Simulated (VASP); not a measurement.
Set up this calculation in VASP 6.6.1, as the native input.

- Task: relaxation of cell and atoms
- Functional: PBE
- Potentials or basis: VASP PAW PBE potentials, release 64 (Al, O_h)
- Cutoff: 1340 eV
- k mesh: 6 × 6 × 2
- Occupations: gaussian, width 0.1 eV
- Spin: no spin polarisation
- Dipole correction: no
- Further INCAR settings: ALGO = Normal; EDIFF = 1e-07; IBRION = 2; EDIFFG = -0.04; NSW = 90; ISIF = 3

The structure of Al2O lies in POSCAR:

```
Al2O
1.0
    2.8562080800      0.0000000000      0.0000000000
    0.0000000000      2.8562080800      0.0000000000
    0.0000000000      0.0000000000      8.5074697300
Al O
4 2
Direct
    0.0000000000      0.0000000000      0.8261659700
    0.0000000000      0.0000000000      0.1738340300
    0.0000000000      0.0000000000      0.5000000000
    0.5000000000      0.5000000000      0.0000000000
    0.5000000000      0.5000000000      0.3319490000
    0.5000000000      0.5000000000      0.6680510000
```

The cell was generated, and may not be a known phase.

One way to write it, as run:

INCAR

```
  PREC = Accurate
  ENCUT = 1340
  EDIFF = 1E-7
  ISMEAR = 0
  SIGMA = 0.1
  LREAL = False
  LASPH = True
  NELM = 120
  ALGO = Normal
  ISIF = 3
  LWAVE = False
  LCHARG = False
  GGA = PE
  IBRION = 2
  NSW = 90
  EDIFFG = -0.04
  GGA_COMPAT = False
  NELMIN = 4
```

KPOINTS

```
regular mesh
0
Gamma
  6 6 2
```

Potentials or basis: VASP PAW PBE potentials, release 64 (Al, O_h).

Command:

```bash
$ cat potpaw_PBE.64/Al/POTCAR potpaw_PBE.64/O_h/POTCAR > POTCAR
$ mpirun -np 1 vasp_std > vasp.out
```

It gave:

The relaxed volume is 13.72 Å³/atom. The relaxed cell is a = 2.728 Å, b = 2.728 Å, c = 11.068 Å, α = 90.00°, β = 90.00°, γ = 90.00°. The space group after relaxing (to 0.1 Å) is P4/mmm (No. 123). The energy gained by relaxing is 801.5 meV/atom. The ionic steps are 42. The pressure after relaxing is 0.2 GPa, the largest force after relaxing is 0.027 eV/Å and the band gap on the k mesh is zero (bands 12 and 13 overlap by 3.00 eV).

Caveat: the k points lie up to 0.38 Å⁻¹ apart in the final cell, too coarse for converged energies and pressures of a metal; the volume moved by over 15 % at a fixed basis, so the end points are rough.

Wall time 40 min on 1 thread of Intel(R) Xeon(R) Platinum 8375C CPU @ 2.90GHz (Ice Lake), on a shared host, peak memory 0.45 GiB.
